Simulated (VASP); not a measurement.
# Si4IrPd (P6/mmm) in VASP: notebook, part 2 of 2

VASP 6.6.1. Earlier steps stand in the parts before.

### 4 Relaxation of cell and atoms, PBE

This run uses another cell than the first one, of 14.98 Å³/atom.

Contents of INCAR:

```
SYSTEM = Si4IrPd
ALGO     = Normal         ! electronic algorithm
EDIFF    = 1E-7           ! SCF threshold, eV
EDIFFG   = -0.08          ! ionic threshold
ENCUT    = 500            ! plane-wave cutoff, eV
GGA      = PE             ! functional
GGA_COMPAT= .False.      
IBRION   = 2              ! ionic algorithm
ISIF     = 3              ! what is computed and relaxed
ISMEAR   = 0              ! smearing method
LASPH    = .True.         ! aspherical terms in the spheres
LCHARG   = .False.        ! write CHGCAR
LREAL    = .False.        ! projectors in reciprocal space
LWAVE    = .False.        ! write WAVECAR
NELM     = 120            ! most SCF steps
NELMIN   = 4            
NSW      = 36             ! ionic steps
PREC     = Accurate       ! precision mode
SIGMA    = 0.2            ! smearing width, eV
```

Contents of KPOINTS:

```
k-points
0
Gamma
  4 4 4
  0 0 0
```

Contents of POSCAR:

```
Si4IrPd
1.0
    4.7073695200      0.0000000000      0.0000000000
   -2.3536847600      4.0767015900      0.0000000000
    0.0000000000      0.0000000000      4.6841113500
Si Pd Ir
4 1 1
Direct
    0.3333333300      0.6666666700      0.0000000000
    0.6666666700      0.3333333300      0.0000000000
    0.3333333300      0.6666666700      0.5000000000
    0.6666666700      0.3333333300      0.5000000000
    0.0000000000      0.0000000000      0.0000000000
    0.0000000000      0.0000000000      0.5000000000
```

Potentials or basis: VASP PAW PBE potentials, release 64 (Si, Pd, Ir).

On the command line:

```console
$ cat potpaw_PBE.64/Si/POTCAR potpaw_PBE.64/Pd/POTCAR potpaw_PBE.64/Ir/POTCAR > POTCAR
$ mpirun -np 1 vasp_std > vasp.out
```

OUTCAR:

```text
SYSTEM = Si4IrPd
   EDIFF = 1E-7
   EDIFFG = -0.08
   ENCUT = 500
   GGA = PE
   IBRION = 2
   ISIF = 3
   ISMEAR = 0
   LASPH = .True.
   LREAL = .False.
   NELM = 120
   NELMIN = 4
   NSW = 36
   PREC = Accurate

 ion  position               nearest neighbor table
   1  0.333  0.667  0.000-   3 2.34   3 2.34   5 2.72   2 2.72   2 2.72   5 2.72   5 2.72   2 2.72

   2  0.667  0.333  0.000-   4 2.34   4 2.34   5 2.72   1 2.72   1 2.72   5 2.72   5 2.72   1 2.72

   3  0.333  0.667  0.500-   1 2.34   1 2.34   6 2.72   4 2.72   4 2.72   6 2.72   6 2.72   4 2.72

   4  0.667  0.333  0.500-   2 2.34   2 2.34   6 2.72   3 2.72   3 2.72   6 2.72   6 2.72   3 2.72

   5  0.000  0.000  0.000-   6 2.34   6 2.34   1 2.72   2 2.72   2 2.72   1 2.72   2 2.72   1 2.72

   6  0.000  0.000  0.500-   5 2.34   5 2.34   3 2.72   4 2.72   4 2.72   3 2.72   4 2.72   3 2.72

  LATTYP: Found a hexagonal cell.
 ALAT       =     4.7073695200
 C/A-ratio  =     0.9950592003

  Lattice vectors:

 A1 = (   4.7073695200,   0.0000000000,   0.0000000000)
 A2 = (  -2.3536847600,   4.0767015900,   0.0000000000)
 A3 = (   0.0000000000,   0.0000000000,   4.6841113500)

Analysis of symmetry for initial positions (statically):
=====================================================================
 Subroutine PRICEL returns:
 Original cell was already a primitive cell.

 Routine SETGRP: Setting up the symmetry group for a
 hexagonal supercell.

 Subroutine GETGRP returns: Found 24 space group operations
 (whereof 24 operations were pure point group operations)
 out of a pool of 24 trial point group operations.

The static configuration has the point symmetry D_6h.

Analysis of symmetry for dynamics (positions and initial velocities):
=====================================================================
 Subroutine PRICEL returns:
 Original cell was already a primitive cell.

[... 124 lines left out ...]
  Fermi-wavevector in a.u.,A,eV,Ry     =   1.195435  2.259045 19.443614  1.429065
  Thomas-Fermi vector in A             =   2.331401
   LORBIT       =      0    0 simple, 1 ext, 2 COOP (PROOUT), +10 PAW based schemes
   GGA     = PE    functional components
   LHFCALC =     F    Hartree Fock is set to
   AEXX    =    0.0000 exact exchange contribution
   IVDW    =     0    specifies the selected vdW correction
   LEPSILON=     F    determine dielectric tensor
   LRPA    =     F    only Hartree local field effects (RPA)
 conjugate gradient relaxation of ions
 non-spin polarized calculation
 Gauss-broadening in eV      SIGMA  =   0.20
  energy-cutoff  :      500.00
  volume of cell :       89.89
 maximum number of plane-waves:      2301
 NGX is ok and might be reduce to    36

--------------------------------------- Ionic step        1  -------------------------------------------

 number of electron      34.9999998 magnetization

 Free energy of the ion-electron system (eV)
  ---------------------------------------------------
  ext. energy  EPLUGINS =         0.00000000
  ---------------------------------------------------
  free energy    TOTEN  =       -33.43032039 eV

  energy without entropy =      -33.31136530  energy(sigma->0) =      -33.37084285

------------------------ aborting loop because EDIFF is reached ----------------------------------------

  FORCE on cell =-STRESS in cart. coord.  units (eV):
  Direction    XX          YY          ZZ          XY          YZ          ZX
  --------------------------------------------------------------------------------------
  -------------------------------------------------------------------------------------
  Total       -8.0186308     -8.0186308     30.1084790     -0.0000000      0.0000000     -0.0000000
  in kB     -142.9211077   -142.9211077    536.6423892     -0.0000000      0.0000000     -0.0000000
  external PRESSURE =      83.6000580 kB  Pullay stress =       0.0000000 kB
[... 147 lines left out ...]
--------------------------------------- Ionic step        5  -------------------------------------------

 number of electron      34.9999993 magnetization

 E-fermi :  10.0418     XC(G=0): -11.9039

 val. band max:       10.0359730917   @ k =   0.0000   0.0000   0.2500
 cond. band min:      10.0763064442   @ k =   0.5000   0.0000   0.2500
 fundamental gap:      0.0403333525
 Fermi energy:        10.0417680134

 k-point     1 :       0.0000    0.0000    0.0000
  band No.  band energies     occupation
      1      -3.3173      2.00000
      2      -0.3090      2.00000
      3       3.1494      2.00000
      4       3.1494      2.00000
      5       3.6411      2.00000
      6       4.4261      2.00000
[... 396 lines left out ...]
--------------------------------------- Ionic step        8  -------------------------------------------

 number of electron      35.0000000 magnetization

 Free energy of the ion-electron system (eV)
  ---------------------------------------------------
  ext. energy  EPLUGINS =         0.00000000
  ---------------------------------------------------
  free energy    TOTEN  =       -35.92105877 eV

  energy without entropy =      -35.86969447  energy(sigma->0) =      -35.89537662

 E-fermi :   9.4373     XC(G=0): -11.7105

 val. band max:        9.4277479818   @ k =   0.0000   0.0000   0.2500
 cond. band min:       9.4749641955   @ k =   0.0000   0.0000   0.5000
 fundamental gap:      0.0472162137
 Fermi energy:         9.4372847550

 k-point     1 :       0.0000    0.0000    0.0000
  band No.  band energies     occupation
      1      -3.5117      2.00000
      2      -0.2540      2.00000
      3       2.9733      2.00000
      4       2.9733      2.00000
      5       3.3251      2.00000
      6       4.3459      2.00000
[... 310 lines left out ...]
  FREE ENERGIE OF THE ION-ELECTRON SYSTEM (eV)
  ---------------------------------------------------
  free  energy   TOTEN  =       -35.9210587684 eV

  energy  without entropy=      -35.8696944668  energy(sigma->0) =      -35.89537662

 reached required accuracy - stopping structural energy minimisation
```

CONTCAR:

```text
Si4IrPd
   1.00000000000000
     4.3989596609613626    0.0000000000000000   -0.0000000000000000
    -2.1994798304806813    3.8096108171649075   -0.0000000000000000
     0.0000000000000000    0.0000000000000000    5.3902912773028495
  Si              Pd              Ir
     4     1     1
Direct
     0.3333333300000021    0.6666666699999979    1.0000000000000000
     0.6666666699999979    0.3333333300000021    0.0000000000000000
     0.3333333300000021    0.6666666699999979    0.5000000000000000
     0.6666666699999979    0.3333333300000021    0.5000000000000000
     0.0000000000000000    1.0000000000000000    1.0000000000000000
     0.0000000000000000    0.0000000000000000    0.5000000000000000

  0.00000000E+00  0.00000000E+00  0.00000000E+00
  0.00000000E+00  0.00000000E+00  0.00000000E+00
  0.00000000E+00  0.00000000E+00  0.00000000E+00
  0.00000000E+00  0.00000000E+00  0.00000000E+00
  0.00000000E+00  0.00000000E+00  0.00000000E+00
  0.00000000E+00  0.00000000E+00  0.00000000E+00
```

It took 2.3 min on 1 thread of Intel Xeon 8481C, shared host; peak memory 0.23 GiB.

What came out:

```yaml
Free_energy: -35.9211 eV
Relaxed_volume: 15.06 Å³/atom
Relaxed_cell: a = 4.399 Å, b = 4.399 Å, c = 5.390 Å, α = 90.00°, β = 90.00°, γ = 120.00°
Space_group_after_relaxing_to_0.1_Å: P6/mmm (No. 191)
Energy_gained_by_relaxing: 415.1 meV/atom
Ionic_steps: 8
Pressure_after_relaxing: 0.1 GPa
Band_gap_on_the_k_mesh: zero (an odd number of electrons rules out a gap without spin polarisation)
```

Step by step:
```
step  energy change (eV)  largest force (eV/Å)  pressure (GPa)  volume (Å³)
   1              0.0000                0.0000            8.36        89.89
   2             -2.1176                0.0000           -5.73        97.72
   3             -2.3288                0.0000           -8.13        95.66
   4             -2.3381                0.0000           -8.09        95.93
   5             -2.2388                0.0000           10.63        86.44
   6             -2.4728                0.0000           -1.31        91.62
   7             -2.4729                0.0000           -1.15        91.53
   8             -2.4907                0.0000            0.11        90.33
```

Final structure:
```
CELL_PARAMETERS angstrom
4.39896 0.00000 0.00000
-2.19948 3.80961 0.00000
0.00000 0.00000 5.39029
ATOMIC_POSITIONS crystal
Si 0.33333 0.66667 0.00000
Si 0.66667 0.33333 0.00000
Si 0.33333 0.66667 0.50000
Si 0.66667 0.33333 0.50000
Pd 0.00000 0.00000 0.00000
Ir 0.00000 0.00000 0.50000
```

Levels at points of the mesh, in eV from the Fermi level:
```csv
k point,band 16,band 17,band 18,band 19,band 20,band 21
"(0.00, 0.00, 0.00)",0.07,0.47,0.55,0.76,0.76,2.31
"(0.50, 0.00, 0.00)",-1.40,-0.88,-0.48,1.16,2.27,3.84
"(0.00, 0.00, 0.50)",0.04,0.63,0.63,0.92,0.92,1.08
"(0.50, 0.00, 0.50)",-1.68,-1.01,-0.21,0.97,1.71,2.49
```

Caveat: the k points lie up to 0.41 Å⁻¹ apart in the final cell, too coarse for converged energies and pressures of a metal; a cell axis changed by over 15 % at a fixed basis, so the end point is rough; spin-orbit coupling is left out, which moves the levels of the heavy elements; an odd number of electrons without spin polarisation forces a metal; a magnetic or distorted state may lie lower.

### 5 Summary

```tsv
task	cell	k mesh	gap on the mesh (eV)	pressure (GPa)	largest force (eV/Å)
single point	a = 4.289, b = 4.289, c = 5.502 Å, angles 90.0, 90.0, 120.0°, 6 atoms, atomic positions A	4 × 4 × 3	none	-0.3	0.01
single point	a = 4.336, b = 4.336, c = 9.335 Å, angles 90.0, 90.0, 120.0°, 6 atoms, atomic positions B	5 × 5 × 2	none	0.5	0.08
relaxation of cell and atoms	relaxed from a = 4.707, b = 4.707, c = 4.684 Å, angles 90.0, 90.0, 120.0°, 6 atoms, atomic positions C	4 × 4 × 4	none	0.1	-
```

Alike in all rows: level PBE; potentials or basis VASP PAW PBE potentials, release 64 (Si, Pd, Ir); no spin polarisation; cutoff (eV) 500; smearing gaussian 0.2 eV.

Caveats: some runs use coarse meshes; spin-orbit coupling is left out, which moves the levels of the heavy elements; an odd number of electrons without spin polarisation forces a metal; a magnetic or distorted state may lie lower; a cell axis changed by over 15 % at a fixed basis, so the end point is rough (at least some runs).

Absolute energies hang on the potentials; compare differences alone.

The gap in the log of VASP goes by the Fermi energy; the results here count the filled bands.